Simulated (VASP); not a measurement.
Set up this calculation in VASP 6.6.1, as the native input.

```yaml
Task: single point
Functional: PBE
Potentials_or_basis: VASP PAW PBE potentials, release 64 (Be, Zn, Se)
Cutoff: 600 eV
k_mesh: 4 × 4 × 2
Occupations: gaussian, width 0.1 eV
Spin: no spin polarisation
Dipole_correction: no
Further_INCAR_settings: ALGO = Normal; EDIFF = 1e-06; NBANDS = 31
```

The structure of Be3ZnSe4 lies in POSCAR:

```
Be3ZnSe4
1.0
    3.7465215866      0.0000000000      0.0000000000
    0.0000000000      3.7465215866      0.0000000000
    0.0000000000      0.0000000000     10.7155460299
Be Zn Se
3 1 4
Direct
    0.5000000000      0.5000000000      0.7374427232
    0.0000000000      0.0000000000      0.5000000000
    0.5000000000      0.5000000000      0.2625572768
    0.0000000000      0.0000000000      0.0000000000
    0.0000000000      0.5000000000      0.8542675439
    0.5000000000      0.0000000000      0.6185621954
    0.5000000000      0.0000000000      0.1457324561
    0.0000000000      0.5000000000      0.3814378046
```

One way to write it, as run:

INCAR

```
PREC = Accurate ; ENCUT = 600
EDIFF = 1E-6 ; ISMEAR = 0
SIGMA = 0.1 ; LREAL = False
LASPH = True ; NELM = 120
ALGO = Normal ; ISIF = 2
LWAVE = False ; LCHARG = False
GGA = PE ; NBANDS = 31
GGA_COMPAT = False
```

KPOINTS

```
regular mesh
0
Gamma
  4 4 2
```

Potentials or basis: VASP PAW PBE potentials, release 64 (Be, Zn, Se).

Command:

```sh
$ cat potpaw_PBE.64/Be/POTCAR potpaw_PBE.64/Zn/POTCAR potpaw_PBE.64/Se/POTCAR > POTCAR
$ mpirun -np 1 vasp_std > vasp.out
```

It gave:

* Pressure: 0.3 GPa
* Largest force: 0.047 eV/Å
* Band gap on the k mesh: 2.59 eV

Run time: 2.1 min on 1 thread of Intel Xeon 8481C, on a shared host, peak memory 0.29 GiB.
